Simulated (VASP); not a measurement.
Wanted: the native input for a VASP 6.6.1 run.

```yaml
Task: single point
Functional: HSE06
Potentials_or_basis: VASP PAW PBE potentials, release 64 (Al, Sc_sv, N)
Cutoff: 520 eV
k_mesh: 6 × 6 × 2
Occupations: gaussian, width 0.01 eV
Spin: no spin polarisation
Dipole_correction: no
Grid_for_exact_exchange_PRECFOCK: Normal
Further_INCAR_settings: ALGO = Normal; EDIFF = 1e-06; NBANDS = 20
Share_of_exact_exchange: 0.25
Screening_parameter: 0.2079 1/Å
```

The system is ScAlN2.

```
Al Sc N
1.0
     3.32230    0.00000    0.00000
    -1.66115    2.87719    0.00000
     0.00000    0.00000    5.16664
Al Sc N
1 1 2
Cartesian
  0.0000 1.9181 -0.0052
  1.6611 0.9591 2.5094
  0.0000 1.9181 1.8706
  1.6611 0.9591 4.6667
```

One way to write it, as run:

POSCAR

```
ScAlN2
1.0
    3.3222976074      0.0000000000      0.0000000000
   -1.6611488037      2.8771941269      0.0000000000
    0.0000000000      0.0000000000      5.1666431235
Al Sc N
1 1 2
Direct
    0.3333333333      0.6666666667     -0.0010057897
    0.6666666667      0.3333333333      0.4856997081
    0.3333333333      0.6666666667      0.3620601101
    0.6666666667      0.3333333333      0.9032459716
```

INCAR.step1

```
PREC = Accurate
ENCUT = 520
EDIFF = 1E-5
ISMEAR = 0
SIGMA = 0.01
LREAL = F
LASPH = T
NELM = 120
ALGO = Normal
ISIF = 2
LWAVE = T
LCHARG = F
GGA = PE
NBANDS = 20
GGA_COMPAT = F
```

INCAR.step2

```
PREC = Accurate
ENCUT = 520
EDIFF = 1E-6
ISMEAR = 0
SIGMA = 0.01
LREAL = F
LASPH = T
NELM = 120
ALGO = Normal
ISIF = 2
LWAVE = F
LCHARG = F
GGA = PE
LHFCALC = T
HFSCREEN = 0.2079
PRECFOCK = Normal
ISTART = 1
NBANDS = 20
GGA_COMPAT = F
```

KPOINTS

```
Automatic mesh
0
Gamma
  6 6 2
```

Potentials or basis: VASP PAW PBE potentials, release 64 (Al, Sc_sv, N).

Launch:

```bash
$ cat potpaw_PBE.64/Al/POTCAR potpaw_PBE.64/Sc_sv/POTCAR potpaw_PBE.64/N/POTCAR > POTCAR
$ cp INCAR.step1 INCAR
$ mpirun -np 1 vasp_std > vasp.out
$ cp INCAR.step2 INCAR
$ mpirun -np 1 vasp_std > vasp.out
```

It gave:

```
Pressure               : 0.0 GPa
Largest force          : 0.054 eV/Å
Band gap on the k mesh : 4.47 eV (least direct gap 4.49 eV)
```

Caveat: the k points lie up to 0.61 Å⁻¹ apart; the PAW data sets were made with another functional, which shifts forces and pressure a little.

Run time: 17 min on 1 thread of AMD EPYC 7R13 Processor (Zen 3) (shared host), peak memory 0.27 GiB.
